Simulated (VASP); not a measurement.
# Te (Pm-3m) in VASP: further runs, part 2 of 2

VASP 6.6.1. Earlier steps stand in the parts before.

**3. Relaxation of cell and atoms, r2SCAN**

This run uses another cell than the first one, of 28.65 Å³/atom.

POSCAR

```
Te
1.0
    3.0600000000      0.0000000000      0.0000000000
    0.0000000000      3.0600000000      0.0000000000
    0.0000000000      0.0000000000      3.0600000000
Te
1
Direct
    0.0000000000      0.0000000000      0.0000000000
```

INCAR.step1

```
  PREC = Accurate
  ENCUT = 550
  ISMEAR = 1
  SIGMA = 0.05
  LREAL = F
  LASPH = T
  NELM = 120
  GGA = PE
  ALGO = Normal
  EDIFF = 1E-5
  LWAVE = T
  LCHARG = F
  GGA_COMPAT = F
  IBRION = 2
  ISIF = 3
  EDIFFG = -0.005
  NELMIN = 4
  NSW = 100
```

INCAR.step2

```
  PREC = Accurate
  ENCUT = 550
  EDIFF = 1E-7
  ISMEAR = 1
  SIGMA = 0.05
  LREAL = F
  LASPH = T
  NELM = 120
  ALGO = Normal
  ISIF = 3
  LWAVE = F
  LCHARG = F
  METAGGA = R2SCAN
  LMIXTAU = T
  IBRION = 2
  NSW = 60
  EDIFFG = -0.01
  ISTART = 1
  GGA_COMPAT = F
  NELMIN = 4
```

KPOINTS

```
Automatic mesh
0
Gamma
  7 7 7
```

Potentials or basis: VASP PAW PBE potentials, release 64 (Te).

On the command line:

```sh
$ cat potpaw_PBE.64/Te/POTCAR > POTCAR
$ cp INCAR.step1 INCAR
$ mpirun -np 1 vasp_std > vasp.out
$ cp INCAR.step2 INCAR
$ mpirun -np 1 vasp_std > vasp.out
```

Wall time 98 s (1 thread of Intel Xeon (Emerald Rapids), shared host); peak memory 0.15 GiB.

Results (log left out):

```yaml
Free_energy: -25.2957 eV
Relaxed_volume: 32.17 Å³/atom
Relaxed_cell: a = 3.180 Å, b = 3.180 Å, c = 3.180 Å, α = 90.00°, β = 90.00°, γ = 90.00°
Space_group_after_relaxing_to_0.1_Å: Pm-3m (No. 221)
Energy_gained_by_relaxing: 84.4 meV/atom
Ionic_steps: 16
Pressure_after_relaxing: 0.0 GPa
Band_gap_on_the_k_mesh: zero (bands 3 and 4 overlap by 5.65 eV)
```

Step by step:
```
step  energy change (eV)  largest force (eV/Å)  pressure (GPa)  volume (Å³)
   1              0.0000                0.0000            8.57        28.65
   2             -0.0360                0.0000           -4.26        35.49
   3             -0.0844                0.0000           -0.05        32.22
   4             -0.0844                0.0000            0.08        32.15
   5             -0.0844                0.0000            0.08        32.15
   6             -0.0844                0.0000            0.07        32.15
   7             -0.0844                0.0000            0.07        32.15
   8             -0.0844                0.0000            0.07        32.15
   9             -0.0844                0.0000            0.07        32.15
  10             -0.0844                0.0000            0.07        32.15
  11             -0.0844                0.0000            0.07        32.15
  12             -0.0844                0.0000            0.07        32.15
  13             -0.0844                0.0000            0.07        32.15
  14             -0.0844                0.0000            0.07        32.15
  15             -0.0844                0.0000            0.06        32.16
  16             -0.0844                0.0000            0.04        32.17
```

Final structure:
```
Te
1.0
     3.18032    0.00000    0.00000
     0.00000    3.18032    0.00000
     0.00000    0.00000    3.18032
Te
1
Direct
  0.00000 0.00000 0.00000
```

Levels at points of the mesh, in eV from the Fermi level:
```csv
k point,band 1,band 2,band 3,band 4,band 5,band 6
"(0.00, 0.00, 0.00)",-14.38,1.23,1.23,1.23,6.32,6.32
```

Caveat: the PAW data sets were made with another functional, which shifts forces and pressure a little; spin-orbit coupling is left out, which moves the levels of the heavy elements.

**4. Single point, r2SCAN**

POSCAR

```
Te
1.0
    3.1813980860      0.0000000000      0.0000000000
    0.0000000000      3.1813980860      0.0000000000
    0.0000000000      0.0000000000      3.1813980860
Te
1
Direct
    0.0000000000      0.0000000000      0.0000000000
```

INCAR.step1

```
PREC = Accurate
ENCUT = 550
ISMEAR = 1
SIGMA = 0.05
LREAL = False
LASPH = True
NELM = 120
NBANDS = 9
GGA = PE
ALGO = Normal
EDIFF = 1E-5
LWAVE = True
LCHARG = False
GGA_COMPAT = False
```

INCAR.step2

```
PREC = Accurate
ENCUT = 550
EDIFF = 1E-6
ISMEAR = 1
SIGMA = 0.05
LREAL = False
LASPH = True
NELM = 120
ALGO = Normal
ISIF = 2
LWAVE = False
LCHARG = True
METAGGA = R2SCAN
LMIXTAU = True
LELF = True
LVHAR = True
NBANDS = 9
ISTART = 1
GGA_COMPAT = False
```

KPOINTS is that of step 3.

Potentials or basis: VASP PAW PBE potentials, release 64 (Te).

On the command line:

```sh
$ cat potpaw_PBE.64/Te/POTCAR > POTCAR
$ cp INCAR.step1 INCAR
$ mpirun -np 1 vasp_std > vasp.out
$ cp INCAR.step2 INCAR
$ mpirun -np 1 vasp_std > vasp.out
```

OUTCAR:

```text
PREC = Accurate
   ENCUT = 550
   EDIFF = 1E-6
   ISMEAR = 1
   LREAL = False
   LASPH = True
   NELM = 120
   ISIF = 2
   METAGGA = R2SCAN
   ISTART = 1

 ion  position               nearest neighbor table
   1  0.000  0.000  0.000-

  LATTYP: Found a simple cubic cell.
 ALAT       =     3.1813980860

  Lattice vectors:

 A1 = (   3.1813980860,   0.0000000000,   0.0000000000)
 A2 = (   0.0000000000,   3.1813980860,   0.0000000000)
 A3 = (   0.0000000000,   0.0000000000,   3.1813980860)

Analysis of symmetry for initial positions (statically):
=====================================================================
 Subroutine PRICEL returns:
 Original cell was already a primitive cell.

 Routine SETGRP: Setting up the symmetry group for a
 simple cubic supercell.

 Subroutine GETGRP returns: Found 48 space group operations
 (whereof 48 operations were pure point group operations)
 out of a pool of 48 trial point group operations.

The static configuration has the point symmetry O_h .

Analysis of symmetry for dynamics (positions and initial velocities):
=====================================================================
 Subroutine PRICEL returns:
[... 155 lines left out ...]
 Fermi energy:         6.5600421546

 k-point     1 :       0.0000    0.0000    0.0000
  band No.  band energies     occupation
      1      -7.8098      2.00000
      2       7.7897      0.00000
      3       7.7897      0.00000
      4       7.7897      0.00000
      5      12.8797      0.00000
      6      12.8797      0.00000
      7      13.8248      0.00000
      8      24.8776      0.00000
      9      24.8776      0.00000
[... 217 lines left out ...]
 k-point    20 :       0.4286    0.4286    0.4286
  band No.  band energies     occupation
      1      -2.3887      2.00000
      2       3.3368      2.00000
      3       3.3368      2.00000
      4       3.5365      2.00000
      5      11.2624      0.00000
      6      11.6865      0.00000
      7      11.6865      0.00000
      8      15.3627      0.00000
      9      27.9038      0.00000

------------------------ aborting loop because EDIFF is reached ----------------------------------------

  FORCE on cell =-STRESS in cart. coord.  units (eV):
  Direction    XX          YY          ZZ          XY          YZ          ZX
  --------------------------------------------------------------------------------------
  -------------------------------------------------------------------------------------
  Total       -0.0029999     -0.0029999     -0.0029999      0.0000000      0.0000000      0.0000000
  in kB       -0.1492648     -0.1492648     -0.1492648      0.0000000      0.0000000      0.0000000
  external PRESSURE =      -0.1492648 kB  Pullay stress =       0.0000000 kB

 VOLUME and BASIS-vectors are now :
 -----------------------------------------------------------------------------
  energy-cutoff  :      550.00
  volume of cell :       32.20
      direct lattice vectors                 reciprocal lattice vectors
     3.181398086  0.000000000  0.000000000     0.314327215  0.000000000  0.000000000
     0.000000000  3.181398086  0.000000000     0.000000000  0.314327215  0.000000000
     0.000000000  0.000000000  3.181398086     0.000000000  0.000000000  0.314327215

 POSITION                                       TOTAL-FORCE (eV/Angst)
 -----------------------------------------------------------------------------------
      0.00000      0.00000      0.00000         0.000000      0.000000      0.000000
 -----------------------------------------------------------------------------------
    total drift:                               -0.000000      0.000000      0.000000

  FREE ENERGIE OF THE ION-ELECTRON SYSTEM (eV)
  ---------------------------------------------------
  free  energy   TOTEN  =       -25.2961012146 eV

  energy  without entropy=      -25.2956162794  energy(sigma->0) =      -25.29593957
```

Run time: 18 s. Hardware: 1 thread of Intel Xeon 8481C, shared host; peak memory 0.14 GiB.

Results:

```yaml
Free_energy: -25.2961 eV
Pressure: 0.0 GPa
Band_gap_on_the_k_mesh: zero (bands 3 and 4 overlap by 5.64 eV)
```

Caveat: the PAW data sets were made with another functional, which shifts forces and pressure a little; spin-orbit coupling is left out, which moves the levels of the heavy elements.
